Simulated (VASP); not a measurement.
# TiSi6Mo (P1) in VASP: relaxation of cell and atoms with PBE

Aim: the relaxation of cell and atoms of TiSi6Mo with PBE.

Program: VASP 6.6.1. These are calculated values, not measurements. Logs are shortened: lines on timing, memory, paths and dates and some standing lists are left out, and cuts for length are marked.

**1. The cell of the first run**

The typed cell holds 8 atoms: a = 3.370 Å, b = 3.314 Å, c = 10.044 Å, α = 89.02°, β = 90.05°, γ = 89.48°.

**2. Relaxation of cell and atoms, PBE**

Contents of INCAR:

```
ALGO = Normal ; EDIFF = 1E-6
EDIFFG = -0.025 ; ENCUT = 600
GGA = PE ; IBRION = 2
ISIF = 3 ; ISMEAR = 0
LASPH = True ; LCHARG = False
LREAL = False ; LWAVE = False
NELM = 80 ; NSW = 80
PREC = Accurate ; SIGMA = 0.2
```

Contents of KPOINTS:

```
k-points
0
Gamma
  6 6 2
```

Contents of POSCAR:

```
TiSi6Mo
1.0
    3.3702303612      0.0151302394     -0.0015383729
    0.0151302394      3.3134266085      0.0280774890
   -0.0047238532      0.0862170227     10.0438044919
Ti Si Mo
1 6 1
Direct
    0.0592754398     -0.0347789444      0.0172937959
    0.5177916909      0.4934172519      0.8796839597
    0.5130314944      0.5150602021      0.1375198327
   -0.0513053658     -0.0414539669      0.7260044249
   -0.0400886719      0.0456685918      0.2535896162
    0.5446352433      0.5013794842      0.6101007908
    0.5015813012      0.5129470498      0.3691542946
   -0.0449211319      1.0077603316      0.5066532853
```

Potentials or basis: VASP PAW PBE potentials, release 64 (Ti_sv, Si, Mo_sv).

On the command line:

```console
> cat potpaw_PBE.64/Ti_sv/POTCAR potpaw_PBE.64/Si/POTCAR potpaw_PBE.64/Mo_sv/POTCAR > POTCAR
> mpirun -np 1 vasp_std > vasp.out
```

OUTCAR:

```text
EDIFF = 1E-6
   EDIFFG = -0.025
   ENCUT = 600
   GGA = PE
   IBRION = 2
   ISIF = 3
   ISMEAR = 0
   LASPH = True
   LREAL = False
   NELM = 80
   NSW = 80
   PREC = Accurate

 ion  position               nearest neighbor table
   1  0.059  0.965  0.017-   5 2.42   3 2.43   2 2.60   3 2.66   3 2.69   2 2.71   2 2.79   2 2.86
                             3 2.86   4 2.95
   2  0.518  0.493  0.880-   3 2.59   1 2.60   4 2.61   1 2.71   6 2.71   4 2.77   1 2.79   1 2.86
                             4 2.88   4 3.06
   3  0.513  0.515  0.138-   7 2.33   1 2.43   5 2.44   2 2.59   5 2.61   1 2.66   1 2.69   5 2.69
                             5 2.82   1 2.86
   4  0.949  0.959  0.726-   8 2.21   6 2.37   6 2.52   2 2.61   2 2.77   6 2.77   2 2.88   6 2.94
                             1 2.95   2 3.06
   5  0.960  0.046  0.254-   1 2.42   3 2.44   7 2.48   8 2.54   7 2.61   3 2.61   7 2.68   3 2.69
                             7 2.77   3 2.82
   6  0.545  0.501  0.610-   4 2.37   8 2.38   8 2.41   7 2.42   4 2.52   2 2.71   4 2.77   8 2.78
                             8 2.80   4 2.94
   7  0.502  0.513  0.369-   3 2.33   6 2.42   5 2.48   5 2.61   8 2.63   8 2.66   5 2.68   5 2.77
                             8 2.83   8 2.84
   8  0.955  0.008  0.507-   4 2.21   6 2.38   6 2.41   5 2.54   7 2.63   7 2.66   6 2.78   6 2.80
                             7 2.83   7 2.84

  LATTYP: Found a triclinic cell.
 ALAT       =     3.3135801121
 B/A-ratio  =     3.2080615476
 C/A-ratio  =     1.0171067428
 COS(alpha) =     0.0019821938
 COS(beta)  =     0.0090513410
 COS(gamma) =     0.3278289712

  Lattice vectors:

 A1 = (   0.0151302394,   3.3134266085,   0.0280774890)
 A2 = (   0.0104063862,   3.3996436312,  10.0718819809)
 A3 = (   3.3702303612,   0.0151302394,  -0.0015383729)

Analysis of symmetry for initial positions (statically):
=====================================================================
 Subroutine PRICEL returns:
 Original cell was already a primitive cell.

 Routine SETGRP: Setting up the symmetry group for a
 triclinic supercell.

 Subroutine GETGRP returns: Found  1 space group operations
 (whereof  1 operations were pure point group operations)
 out of a pool of  2 trial point group operations.

The static configuration has the point symmetry C_1 .

Analysis of symmetry for dynamics (positions and initial velocities):
=====================================================================
 Subroutine PRICEL returns:
 Original cell was already a primitive cell.

 Routine SETGRP: Setting up the symmetry group for a
 triclinic supercell.

 Subroutine GETGRP returns: Found  1 space group operations
 (whereof  1 operations were pure point group operations)
 out of a pool of  2 trial point group operations.

The dynamic configuration has the point symmetry C_1 .

 Subroutine INISYM returns: Found  1 space group operations
 (whereof  1 operations are pure point group operations),
 and found     1 'primitive' translations

[... 135 lines left out ...]
   LEPSILON=     F    determine dielectric tensor
   LRPA    =     F    only Hartree local field effects (RPA)
 conjugate gradient relaxation of ions
 non-spin polarized calculation
 Gauss-broadening in eV      SIGMA  =   0.20
  energy-cutoff  :      600.00
  volume of cell :      112.15
 maximum number of plane-waves:      3770
   NGX = 13   NGY = 13   NGZ = 41

--------------------------------------- Ionic step        1  -------------------------------------------

 number of electron      49.9999999 magnetization

 Free energy of the ion-electron system (eV)
  ---------------------------------------------------
  ext. energy  EPLUGINS =         0.00000000
  ---------------------------------------------------
  free energy    TOTEN  =       -50.39043114 eV

  energy without entropy =      -50.32069212  energy(sigma->0) =      -50.35556163

------------------------ aborting loop because EDIFF is reached ----------------------------------------

  FORCE on cell =-STRESS in cart. coord.  units (eV):
  Direction    XX          YY          ZZ          XY          YZ          ZX
  --------------------------------------------------------------------------------------
  -------------------------------------------------------------------------------------
  Total        3.8680421      6.3071738     14.1313984     -0.7863428     -0.9176376     -0.7355047
  in kB       55.2595306     90.1053947    201.8836444    -11.2338320    -13.1095316    -10.5075492
  external PRESSURE =     115.7495232 kB  Pullay stress =       0.0000000 kB
[... 71 lines left out ...]
--------------------------------------- Ionic step        3  -------------------------------------------

 number of electron      50.0000000 magnetization

 E-fermi :   9.9995     XC(G=0): -11.4242

 val. band max:        9.9988144972   @ k =   0.3333   0.5000   0.5000
 cond. band min:      10.0062335450   @ k =   0.5000   0.3333   0.5000
 fundamental gap:      0.0074190479
 Fermi energy:         9.9994626959

 k-point     1 :       0.0000    0.0000    0.0000
  band No.  band energies     occupation
      1     -51.1479      2.00000
      2     -46.8118      2.00000
      3     -25.3205      2.00000
      4     -25.2165      2.00000
      5     -25.2112      2.00000
      6     -23.1541      2.00000
[... 818 lines left out ...]
  FREE ENERGIE OF THE ION-ELECTRON SYSTEM (eV)
  ---------------------------------------------------
  free  energy   TOTEN  =       -51.6311801467 eV

  energy  without entropy=      -51.5542764789  energy(sigma->0) =      -51.59272831

[... ionic steps 4 to 17 ...]

--------------------------------------- Ionic step       18  -------------------------------------------

 number of electron      50.0000002 magnetization

------------------------ aborting loop because EDIFF is reached ----------------------------------------
[... 79 lines left out ...]
--------------------------------------- Ionic step       20  -------------------------------------------

 number of electron      50.0000002 magnetization

 Free energy of the ion-electron system (eV)
  ---------------------------------------------------
  ext. energy  EPLUGINS =         0.00000000
  ---------------------------------------------------
  free energy    TOTEN  =       -52.28451344 eV

  energy without entropy =      -52.22288196  energy(sigma->0) =      -52.25369770

 E-fermi :  10.9214     XC(G=0): -11.7445

 val. band max:       10.8604304641   @ k =   0.1667   0.5000   0.5000
 cond. band min:      10.9520924278   @ k =   0.1667   0.1667   0.5000
 fundamental gap:      0.0916619637
 Fermi energy:        10.9214155284

 k-point     1 :       0.0000    0.0000    0.0000
  band No.  band energies     occupation
      1     -50.1817      2.00000
      2     -45.6298      2.00000
      3     -24.3589      2.00000
      4     -24.2484      2.00000
      5     -24.2456      2.00000
      6     -21.9963      2.00000
[... 818 lines left out ...]
  FREE ENERGIE OF THE ION-ELECTRON SYSTEM (eV)
  ---------------------------------------------------
  free  energy   TOTEN  =       -52.2845134389 eV

  energy  without entropy=      -52.2228819569  energy(sigma->0) =      -52.25369770

 reached required accuracy - stopping structural energy minimisation
```

CONTCAR:

```text
TiSi6Mo
   1.00000000000000
     3.3345001174995925   -0.0004765067615871    0.0003547729925004
    -0.0006515069888547    3.3331098358189095    0.0008922593448984
     0.0015617511122038    0.0018240448182803   10.1988735737405065
  Ti              Si              Mo
     1     6     1
Direct
     0.0207793210652774    0.9921516035479480    0.0000985766168731
     0.5152953960945298    0.4940532557863543    0.8718691355172299
     0.5147843547824068    0.4942002202082166    0.1279826078371091
     0.0006365941058824    0.9995026772908496    0.7526802401995946
     0.9999991926437908    0.0005552466493759    0.2475271065088090
     0.4859133150491947    0.5050264403832212    0.6265210447147498
     0.4861319369301479    0.5058234260641212    0.3732970090395430
     0.9764598893287701    0.0086871301699077    0.5000242796660938

  0.00000000E+00  0.00000000E+00  0.00000000E+00
  0.00000000E+00  0.00000000E+00  0.00000000E+00
  0.00000000E+00  0.00000000E+00  0.00000000E+00
  0.00000000E+00  0.00000000E+00  0.00000000E+00
  0.00000000E+00  0.00000000E+00  0.00000000E+00
  0.00000000E+00  0.00000000E+00  0.00000000E+00
  0.00000000E+00  0.00000000E+00  0.00000000E+00
  0.00000000E+00  0.00000000E+00  0.00000000E+00
```

Wall time 44 min (1 thread of Intel Xeon Platinum 8375C at 2.90GHz (Ice Lake), shared host); peak memory 0.35 GiB.

Results:

```yaml
Free_energy: -52.2845 eV
Relaxed_volume: 14.17 Å³/atom
Relaxed_cell: a = 3.335 Å, b = 3.333 Å, c = 10.199 Å, α = 89.97°, β = 89.99°, γ = 90.02°
Space_group_after_relaxing_to_0.1_Å: Pm (No. 6)
Energy_gained_by_relaxing: 236.8 meV/atom
Ionic_steps: 20
Pressure_after_relaxing: 0.0 GPa
Largest_force_after_relaxing: 0.017 eV/Å
Band_gap_on_the_k_mesh: zero (bands 25 and 26 overlap by 2.23 eV)
```

Forces in eV/Å, atoms in the order of the input:
```
Ti  -0.014  0.008 -0.005
Si  -0.005  0.006  0.003
Si   0.002  0.007  0.004
Si  -0.009  0.003 -0.008
Si  -0.003 -0.007 -0.008
Si   0.014 -0.004  0.004
Si   0.009 -0.011  0.007
Mo   0.005 -0.001  0.003
```

Step by step:
| step | energy change (eV) | largest force (eV/Å) | pressure (GPa) | volume (Å³) |
| --- | --- | --- | --- | --- |
| 1 | 0.0000 | 5.5112 | 11.57 | 112.15 |
| 2 | -0.8019 | 0.9267 | -12.89 | 129.27 |
| 3 | -1.2407 | 1.1234 | -6.09 | 121.54 |
| 4 | -1.6385 | 1.0024 | -0.09 | 114.84 |
| 5 | -1.6689 | 1.1082 | 2.71 | 112.53 |
| 6 | -1.8186 | 0.5931 | 0.73 | 113.13 |
| 7 | -1.8268 | 0.6524 | 0.29 | 113.31 |
| 8 | -1.8658 | 0.2844 | -0.48 | 113.78 |
| 9 | -1.8733 | 0.2357 | -0.90 | 114.09 |
| 10 | -1.8815 | 0.2060 | 0.93 | 112.71 |
| 11 | -1.8819 | 0.2058 | 0.60 | 112.96 |
| 12 | -1.8877 | 0.1201 | 0.08 | 113.32 |
| 13 | -1.8881 | 0.1543 | -0.08 | 113.44 |
| 14 | -1.8913 | 0.0618 | -0.15 | 113.46 |
| 15 | -1.8921 | 0.0727 | -0.19 | 113.48 |
| 16 | -1.8930 | 0.0488 | 0.30 | 113.11 |
| 17 | -1.8930 | 0.0485 | 0.30 | 113.10 |
| 18 | -1.8938 | 0.0254 | 0.09 | 113.25 |
| 19 | -1.8939 | 0.0283 | 0.00 | 113.33 |
| 20 | -1.8941 | 0.0171 | -0.04 | 113.35 |

Final structure:
```yaml
crystal:
  lattice:
    - [3.33450, -0.00048, 0.00035]
    - [-0.00065, 3.33311, 0.00089]
    - [0.00156, 0.00182, 10.19887]
  atoms:
    - { symbol: Ti, position: [0.02078, 0.99215, 0.00010] }
    - { symbol: Si, position: [0.51530, 0.49405, 0.87187] }
    - { symbol: Si, position: [0.51478, 0.49420, 0.12798] }
    - { symbol: Si, position: [0.00064, 0.99950, 0.75268] }
    - { symbol: Si, position: [0.00000, 0.00056, 0.24753] }
    - { symbol: Si, position: [0.48591, 0.50503, 0.62652] }
    - { symbol: Si, position: [0.48613, 0.50582, 0.37330] }
    - { symbol: Mo, position: [0.97646, 0.00869, 0.50002] }
```

Levels at points of the mesh, in eV from the Fermi level:
| k point | band 23 | band 24 | band 25 | band 26 | band 27 | band 28 |
| --- | --- | --- | --- | --- | --- | --- |
| (0.00, 0.00, 0.00) | -0.87 | -0.83 | -0.18 | -0.07 | 1.07 | 1.12 |
| (0.50, 0.00, 0.00) | -1.05 | 0.40 | 0.65 | 1.12 | 1.19 | 1.47 |
| (0.00, 0.50, 0.00) | -1.05 | 0.39 | 0.76 | 1.03 | 1.16 | 1.47 |
| (0.50, 0.50, 0.00) | -3.41 | -3.02 | -0.94 | 0.38 | 0.42 | 0.70 |
| (0.00, 0.00, 0.50) | -0.34 | -0.31 | -0.07 | 0.17 | 0.31 | 0.48 |
| (0.50, 0.00, 0.50) | -1.08 | 0.14 | 1.30 | 1.42 | 1.79 | 1.84 |
| (0.00, 0.50, 0.50) | -1.09 | 0.14 | 1.33 | 1.45 | 1.81 | 1.81 |
| (0.50, 0.50, 0.50) | -2.59 | -2.09 | -0.94 | -0.90 | 0.29 | 0.35 |

The gap in the log of VASP goes by the Fermi energy; the results here count the filled bands.